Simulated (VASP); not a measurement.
# Ta4N5 (I4/m) in VASP: electric field gradients with LDA

Aim: the electric field gradients of Ta4N5 with LDA.

All numbers are computed with VASP 6.6.1; they aren't measurements. Logs are shortened: lines on timing, memory, paths and dates and some standing lists are left out, and cuts for length are marked.

## 1. The cell of the first run

It takes space group I4/m (No. 87, tetragonal). Conventional cell: a = 6.784 Å, b = 6.784 Å, c = 4.230 Å, α = 90.00°, β = 90.00°, γ = 90.00°. Ta (site symmetry m) has 6 N at 2.06 to 2.19 Å within 2.7 Å. Within 2.7 Å of N (site symmetry 4/m) lie 4 Ta at 2.06 Å. Within 3.2 Å of N (site symmetry m) lie 5 Ta at 2.12 to 2.19 Å and 12 N at 2.91 to 3.11 Å.

## 2. Electric field gradients, LDA

Contents of INCAR:

```
SYSTEM = Ta4N5
PREC     = Accurate       ! precision mode
ENCUT    = 520            ! plane-wave cutoff, eV
EDIFF    = 1E-8           ! SCF threshold, eV
ISMEAR   = -1             ! smearing method
SIGMA    = 0.15           ! smearing width, eV
LREAL    = .FALSE.        ! projectors in reciprocal space
LASPH    = .TRUE.         ! aspherical terms in the spheres
NELM     = 80             ! most SCF steps
ALGO     = Normal         ! electronic algorithm
ISIF     = 2              ! what is computed and relaxed
LWAVE    = .FALSE.        ! write WAVECAR
LCHARG   = .FALSE.        ! write CHGCAR
LEFG     = .TRUE.       
NBANDS   = 44             ! bands
```

Contents of KPOINTS:

```
regular mesh
0
G
  10 10 10
  0 0 0
```

Contents of POSCAR:

```
Ta4N5
1.0
   -3.3918793130      3.3918793130      2.1152421016
    3.3918793130     -3.3918793130      2.1152421016
    3.3918793130      3.3918793130     -2.1152421016
Ta N
4 5
Direct
    0.7846847702      0.6049050536      0.3895898238
    0.3950949464      0.7846847702      0.1797797166
    0.6049050536      0.2153152298      0.8202202834
    0.2153152298      0.3950949464      0.6104101762
    0.5000000000      0.5000000000      0.0000000000
    0.9079668579      0.3063401452      0.2143070032
    0.6936598548      0.9079668579      0.6016267127
    0.3063401452      0.0920331421      0.3983732873
    0.0920331421      0.6936598548      0.7856929968
```

Potentials or basis: VASP PAW LDA potentials, release 64 (Ta_pv, N).

The run is started by

```bash
> cat potpaw_LDA.64/Ta_pv/POTCAR potpaw_LDA.64/N/POTCAR > POTCAR
> mpirun -np 1 vasp_std > vasp.out
```

OUTCAR:

```text
SYSTEM = Ta4N5
   PREC = Accurate
   ENCUT = 520
   EDIFF = 1E-8
   ISMEAR = -1
   LREAL = .FALSE.
   LASPH = .TRUE.
   NELM = 80
   ISIF = 2

 ion  position               nearest neighbor table
   1  0.785  0.605  0.390-   5 2.06   8 2.12   8 2.12   7 2.15   9 2.17   6 2.19   3 2.91   2 2.91
                             4 2.93   4 2.93   3 3.12   2 3.12   3 3.12   2 3.12   4 3.25
   2  0.395  0.785  0.180-   5 2.06   6 2.12   6 2.12   9 2.15   8 2.17   7 2.19   1 2.91   4 2.91
                             3 2.93   3 2.93   1 3.12   4 3.12   1 3.12   4 3.12   3 3.25
   3  0.605  0.215  0.820-   5 2.06   9 2.12   9 2.12   6 2.15   7 2.17   8 2.19   1 2.91   4 2.91
                             2 2.93   2 2.93   4 3.12   4 3.12   1 3.12   1 3.12   2 3.25
   4  0.215  0.395  0.610-   5 2.06   7 2.12   7 2.12   8 2.15   6 2.17   9 2.19   3 2.91   2 2.91
                             1 2.93   1 2.93   2 3.12   3 3.12   3 3.12   2 3.12   1 3.25
   5  0.500  0.500  0.000-   1 2.06   2 2.06   3 2.06   4 2.06
   6  0.908  0.306  0.214-   2 2.12   2 2.12   3 2.15   4 2.17   1 2.19
   7  0.694  0.908  0.602-   4 2.12   4 2.12   1 2.15   3 2.17   2 2.19
   8  0.306  0.092  0.398-   1 2.12   1 2.12   4 2.15   2 2.17   3 2.19
   9  0.092  0.694  0.786-   3 2.12   3 2.12   2 2.15   1 2.17   4 2.19

  LATTYP: Found a body centered tetragonal cell.
 ALAT       =     6.7837586260
 C/A-ratio  =     0.6236195060

  Lattice vectors:

 A1 = (  -3.3918793130,   3.3918793130,   2.1152421016)
 A2 = (   3.3918793130,  -3.3918793130,   2.1152421016)
 A3 = (   3.3918793130,   3.3918793130,  -2.1152421016)

Analysis of symmetry for initial positions (statically):
=====================================================================
 Subroutine PRICEL returns:
 Original cell was already a primitive cell.

 Routine SETGRP: Setting up the symmetry group for a
 body centered tetragonal supercell.

 Subroutine GETGRP returns: Found  8 space group operations
 (whereof  8 operations were pure point group operations)
 out of a pool of 16 trial point group operations.

The static configuration has the point symmetry C_4h.

Analysis of symmetry for dynamics (positions and initial velocities):
=====================================================================
 Subroutine PRICEL returns:
 Original cell was already a primitive cell.

 Routine SETGRP: Setting up the symmetry group for a
 body centered tetragonal supercell.

 Subroutine GETGRP returns: Found  8 space group operations
 (whereof  8 operations were pure point group operations)
 out of a pool of 16 trial point group operations.

The dynamic configuration has the point symmetry C_4h.

 Subroutine INISYM returns: Found  8 space group operations
 (whereof  8 operations are pure point group operations),
 and found     1 'primitive' translations

----------------------------------------------------------------------------------------

                                     Primitive cell

  volume of cell :      97.3421

  direct lattice vectors                    reciprocal lattice vectors
    -3.391879313  3.391879313  2.115242102     0.000000000  0.147410905  0.236379561
     3.391879313 -3.391879313  2.115242102     0.147410905  0.000000000  0.236379561
     3.391879313  3.391879313 -2.115242102     0.147410905  0.147410905  0.000000000

  length of vectors
     5.242512727  5.242512727  5.242512727     0.278577228  0.278577228  0.208470501

  position of ions in fractional coordinates (direct lattice)
     0.784684770  0.604905054  0.389589824
     0.395094946  0.784684770  0.179779717
     0.604905054  0.215315230  0.820220283
     0.215315230  0.395094946  0.610410176
     0.500000000  0.500000000  0.000000000
     0.907966858  0.306340145  0.214307003
     0.693659855  0.907966858  0.601626713
     0.306340145  0.092033142  0.398373287
     0.092033142  0.693659855  0.785692997

  ion indices of the primitive-cell ions
   primitive index   ion index
                 1           1
                 2           2
                 3           3
                 4           4
                 5           5
[... 82 lines left out ...]
   ISIF   =      2    stress and relaxation
   ISYM   =      2    0-nonsym 1-usesym 2-fastsym
   POTIM  = 0.5000    time-step for ionic-motion
   TEBEG  =    0.0;   TEEND  =   0.0 temperature during run
   PSTRESS=    0.0 pullay stress
   NELECT =      69.0000    total number of electrons
   NUPDOWN=      -1.0000    fix difference up-down
   EMIN   =  10.00;   EMAX   =-10.00  energy-range for DOS
   EFERMI =   0.00;   METHOD = LEGACY
   ISMEAR =    -1;   SIGMA  =   0.15  broadening in eV -4-tet -1-fermi 0-gaus
   EFERMI_NEDOS =   21; number of points for ismear=-14 and -15
   IALGO  =     38    algorithm
   IMIX   =      4    mixing-type and parameters
     AMIX     =   0.40;   BMIX     =  1.00
     AMIX_MAG =   1.60;   BMIX_MAG =  1.00
  volume/ion in A,a.u.               =      10.82        72.99
  Fermi-wavevector in a.u.,A,eV,Ry     =   1.459680  2.758395 28.989456  2.130665
  Thomas-Fermi vector in A             =   2.576218
   LORBIT       =      0    0 simple, 1 ext, 2 COOP (PROOUT), +10 PAW based schemes
   GGA     = CA    functional components
   LHFCALC =     F    Hartree Fock is set to
   AEXX    =    0.0000 exact exchange contribution
   IVDW    =     0    specifies the selected vdW correction
   LEPSILON=     F    determine dielectric tensor
   LRPA    =     F    only Hartree local field effects (RPA)
 non-spin polarized calculation
  energy-cutoff  :      520.00
  volume of cell :       97.34
 maximum number of plane-waves:      2644
   NGX = 19   NGY = 19   NGZ = 19

 number of electron      69.0000000 magnetization

 Free energy of the ion-electron system (eV)
  ---------------------------------------------------
  ext. energy  EPLUGINS =         0.00000000
  ---------------------------------------------------
  free energy    TOTEN  =      -108.63172764 eV

  energy without entropy =     -108.50159997  energy(sigma->0) =     -108.56666381

 E-fermi :   7.7962     XC(G=0): -13.1103

 val. band max:        7.7811458561   @ k =  -0.4000  -0.4000   0.3000
 cond. band min:       7.8158859539   @ k =  -0.3000   0.4000   0.2000
 fundamental gap:      0.0347400977
 Fermi energy:         7.7962413048

 k-point     1 :       0.0000    0.0000    0.0000
  band No.  band energies     occupation
      1     -28.0840      2.00000
      2     -28.0835      2.00000
      3     -27.9178      2.00000
      4     -27.9178      2.00000
      5     -27.9071      2.00000
      6     -27.9071      2.00000
[... 1117 lines left out ...]
     43      11.0525      0.00000
     44      11.6226      0.00000

 [... further k-points ...]
[... 5 lines left out ...]
  --------------------------------------------------------------------------------------
  -------------------------------------------------------------------------------------
  Total        1.1289896      1.1289896      1.1100641     -0.0000000      0.0000000      0.0000000
  in kB       18.5823086     18.5823086     18.2708085     -0.0000000      0.0000000      0.0000000
  external PRESSURE =      18.4784752 kB  Pullay stress =       0.0000000 kB

 VOLUME and BASIS-vectors are now :
 -----------------------------------------------------------------------------
  energy-cutoff  :      520.00
  volume of cell :       97.34
      direct lattice vectors                 reciprocal lattice vectors
    -3.391879313  3.391879313  2.115242102     0.000000000  0.147410905  0.236379561
     3.391879313 -3.391879313  2.115242102     0.147410905  0.000000000  0.236379561
     3.391879313  3.391879313 -2.115242102     0.147410905  0.147410905  0.000000000

 POSITION                                       TOTAL-FORCE (eV/Angst)
 -----------------------------------------------------------------------------------
      0.71165      1.93123      2.11524         0.004300      0.014239      0.000000
      1.93123     -0.71165      2.11524         0.014239     -0.004300      0.000000
      1.46065      4.10353      0.00000        -0.014239      0.004300     -0.000000
      2.68023      1.46065     -0.00000        -0.004300     -0.014239     -0.000000
      0.00000      0.00000      2.11524         0.000000     -0.000000      0.000000
     -1.31374      2.76755      2.11524        -0.035279      0.020770      0.000000
      2.76755      1.31374      2.11524         0.020770      0.035279     -0.000000
      0.62433      2.07814      0.00000        -0.020770     -0.035279      0.000000
      4.70562      0.62433      0.00000         0.035279     -0.020770     -0.000000
 -----------------------------------------------------------------------------------
    total drift:                               -0.000000     -0.000000      0.000000

  FREE ENERGIE OF THE ION-ELECTRON SYSTEM (eV)
  ---------------------------------------------------
  free  energy   TOTEN  =      -108.6317276420 eV

  energy  without entropy=     -108.5015999689  energy(sigma->0) =     -108.56666381

 Electric field gradients (V/A^2)
---------------------------------------------------------------------
 ion       V_xx      V_yy      V_zz      V_xy      V_xz      V_yz
---------------------------------------------------------------------
   1       6.820    -1.035    -5.785   -16.208     0.000     0.000
   2      -1.035     6.820    -5.786    16.209     0.000     0.000
   3      -1.035     6.820    -5.786    16.209     0.000     0.000
   4       6.820    -1.035    -5.785   -16.208     0.000     0.000
   5      -1.267    -1.267     2.534     0.001     0.001     0.001
   6       1.384     0.354    -1.738     3.331    -0.000    -0.000
   7       0.354     1.384    -1.738    -3.330    -0.000    -0.000
   8       0.354     1.384    -1.738    -3.330    -0.000    -0.000
   9       1.384     0.354    -1.738     3.331    -0.000    -0.000
---------------------------------------------------------------------

 Electric field gradients after diagonalization (V/A^2)
 (convention: |V_zz| > |V_xx| > |V_yy|)
----------------------------------------------------------------------
 ion       V_xx      V_yy      V_zz     asymmetry (V_yy - V_xx)/ V_zz
----------------------------------------------------------------------
   1     -13.784    -5.785    19.570       0.409
   2     -13.785    -5.786    19.570       0.409
   3     -13.785    -5.786    19.570       0.409
   4     -13.784    -5.785    19.570       0.409
   5      -1.268    -1.266     2.534       0.001
   6      -2.502    -1.738     4.240       0.180
   7      -2.500    -1.738     4.239       0.180
   8      -2.500    -1.738     4.239       0.180
   9      -2.502    -1.738     4.240       0.180
----------------------------------------------------------------------

           NMR quadrupolar parameters

 Cq : quadrupolar parameter    Cq=e*Q*V_zz/h
 eta: asymmetry parameters     (V_yy - V_xx)/ V_zz
 Q  : nuclear electric quadrupole moment in mb (millibarn)
----------------------------------------------------------------------
 ion       Cq(MHz)       eta       Q (mb)
----------------------------------------------------------------------
   1       0.047       0.409       1.000
   2       0.047       0.409       1.000
   3       0.047       0.409       1.000
   4       0.047       0.409       1.000
   5       0.006       0.001       1.000
   6       0.010       0.180       1.000
   7       0.010       0.180       1.000
   8       0.010       0.180       1.000
   9       0.010       0.180       1.000
----------------------------------------------------------------------
```

It took 24 min on 1 thread of Intel Xeon 8481C, shared host; peak memory 0.53 GiB.

Results:

- Free energy: -108.6317 eV
- Pressure: 1.8 GPa
- Largest force: 0.041 eV/Å
- Band gap on the k mesh: zero (an odd number of electrons rules out a gap without spin polarisation)
- Largest electric field gradient by atom: Ta +19.6; N +2.5, +4.2 (each value once) V/Å²

Forces on the atoms (eV/Å):
```
Ta   0.004  0.014  0.000
Ta   0.014 -0.004  0.000
Ta  -0.014  0.004  0.000
Ta  -0.004 -0.014  0.000
N    0.000  0.000  0.000
N   -0.035  0.021  0.000
N    0.021  0.035  0.000
N   -0.021 -0.035  0.000
N    0.035 -0.021  0.000
```

Levels at points of the mesh, in eV from the Fermi level:
```tsv
k point	band 31	band 32	band 33	band 34	band 35	band 36	band 37	band 38	band 39	band 40
(0.00, 0.00, 0.00)	-2.51	-2.51	-1.32	-1.32	-0.99	0.60	0.93	1.12	1.12	1.66
(0.50, 0.00, 0.00)	-4.20	-2.93	-1.13	0.58	1.14	1.59	1.92	2.06	2.08	2.55
(0.50, 0.50, 0.00)	-3.36	-3.07	-2.92	-1.65	-0.46	0.41	0.71	1.71	1.71	2.11
(0.50, 0.50, 0.50)	-3.44	-3.44	-3.21	-1.95	-1.74	-0.53	-0.53	2.66	2.89	2.89
```

Electric field gradients, principal values (V/Å²):
| atom | least | middle | greatest (by size) |
| --- | --- | --- | --- |
| 1 Ta | -5.785 | -13.784 | 19.570 |
| 2 Ta | -5.786 | -13.785 | 19.570 |
| 3 Ta | -5.786 | -13.785 | 19.570 |
| 4 Ta | -5.785 | -13.784 | 19.570 |
| 5 N | -1.266 | -1.268 | 2.534 |
| 6 N | -1.738 | -2.502 | 4.240 |
| 7 N | -1.738 | -2.500 | 4.239 |
| 8 N | -1.738 | -2.500 | 4.239 |
| 9 N | -1.738 | -2.502 | 4.240 |

Caveat: without QUAD_EFG the Cq values of the log hold for a quadrupole moment of 1 mb, not for the nuclei; spin-orbit coupling is left out, which moves the levels of the heavy elements; an odd number of electrons without spin polarisation forces a metal; a magnetic or distorted state may lie lower.

The gap in the log of VASP goes by the Fermi energy; the results here count the filled bands.